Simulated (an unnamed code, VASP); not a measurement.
## Two plane-wave programs on Si

INCAR

```
ALGO = Normal
EDIFF = 1E-6
ENCUT = 520
GGA = CA
ISIF = 2
ISMEAR = 0
LASPH = T
LCHARG = T
LELF = T
LREAL = F
LVHAR = T
LWAVE = F
NBANDS = 36
NELM = 60
PREC = Accurate
SIGMA = 0.03
```

Contents of KPOINTS:

```
k-points
0
Gamma
  9 7 3
```

The input POSCAR:

```
Si
1.0
    0.0000000000      0.0000000000     -3.8165079742
   -3.3010168595     -3.3010168595     -1.9082539871
  -12.0088549736     10.9085160204      1.5902116559
Si
12
Direct
    0.8269310402      0.6028805911      0.2365712058
    0.1150109304      0.5068539610      0.8127309861
    0.4709709853      0.5548672761      0.5246510960
    0.4692401656      0.3182623403      0.2365712058
    0.7573200558      0.2222357102      0.8127309861
    0.1132801107      0.2702490253      0.5246510960
    0.0555674318     -0.0085891439      0.0515348635
    0.3436473219     -0.1046157740      0.6276946438
    0.6996073768     -0.0566024589      0.3396147537
    0.2406037741     -0.0702679247      0.4216075481
    0.5965638290     -0.0222546097      0.1335276579
    0.8846437191     -0.1182812397      0.7096874383
```

Input for the unnamed code:

```yaml
crystal:
  lattice:
    - [0.0, 0.0, -3.8165079742]
    - [-3.3010168595, -3.3010168595, -1.9082539871]
    - [-12.0088549736, 10.9085160204, 1.5902116559]
  atoms:
    - { symbol: Si, position: [0.8269310402, 0.6028805911, 0.2365712058] }
    - { symbol: Si, position: [0.1150109304, 0.506853961, 0.8127309861] }
    - { symbol: Si, position: [0.4709709853, 0.5548672761, 0.524651096] }
    - { symbol: Si, position: [0.4692401656, 0.3182623403, 0.2365712058] }
    - { symbol: Si, position: [0.7573200558, 0.2222357102, 0.8127309861] }
    - { symbol: Si, position: [0.1132801107, 0.2702490253, 0.524651096] }
    - { symbol: Si, position: [0.0555674318, -0.0085891439, 0.0515348635] }
    - { symbol: Si, position: [0.3436473219, -0.104615774, 0.6276946438] }
    - { symbol: Si, position: [0.6996073768, -0.0566024589, 0.3396147537] }
    - { symbol: Si, position: [0.2406037741, -0.0702679247, 0.4216075481] }
    - { symbol: Si, position: [0.596563829, -0.0222546097, 0.1335276579] }
    - { symbol: Si, position: [0.8846437191, -0.1182812397, 0.7096874383] }
basis:
  ecutwfc: 420
kpoints:
  mp_grid: { grid: [9, 7, 3] }
hamiltonian:
  xc: lda
  pseudopotentials: { kind: paw, paw: { folder: soft_1 } }
scf:
  occupations: { method: gaussian, width: 0.03 }
output:
  forces: true
  stress: true
  eigenvalues: true
```

Alike in both runs: task single point; functional LDA; k mesh 9 × 7 × 3; occupations gaussian, width 0.03 eV; no spin polarisation.

|  | VASP | unnamed code |
| --- | --- | --- |
| version | VASP 6.6.1 | unnamed code |
| potentials or method | VASP PAW LDA potentials, release 64 (Si), cutoff 520 eV | scalar-relativistic, plane waves, PAW |
| valence electrons in the cell | 48 | 48 |

```csv
,VASP,unnamed code,unnamed code less VASP
gap on the k mesh at the Fermi level (eV),none,none,-
pressure (GPa),-1.3,-1.3,-0.04
"traceless stress, the component that is largest in VASP (GPa)",0.39,0.38,-0.009
rms of the force components (eV/Å),0.169,0.169,-0.0004
```

LDA's correlation is that of Perdew and Zunger in VASP and of Perdew and Wang (1992) in the unnamed code. Atom by atom the forces differ by 0.002 eV/Å (rms over components). A gap of «none» marks a metal or a gap that the smearing closes.

Time and hardware:

- unnamed code: 86 s of wall time on 2 threads of an Arm Neoverse N1, started by `dft run input.yaml --threads 2 --pin off --max-ram 4096MiB --backend cpu --events-out ev --progress --plain --runs-dir out`.

Each run was timed once on a host shared with other jobs, which can slow it. A run may also have computed things that aren't shown. The unnamed code was a development build.
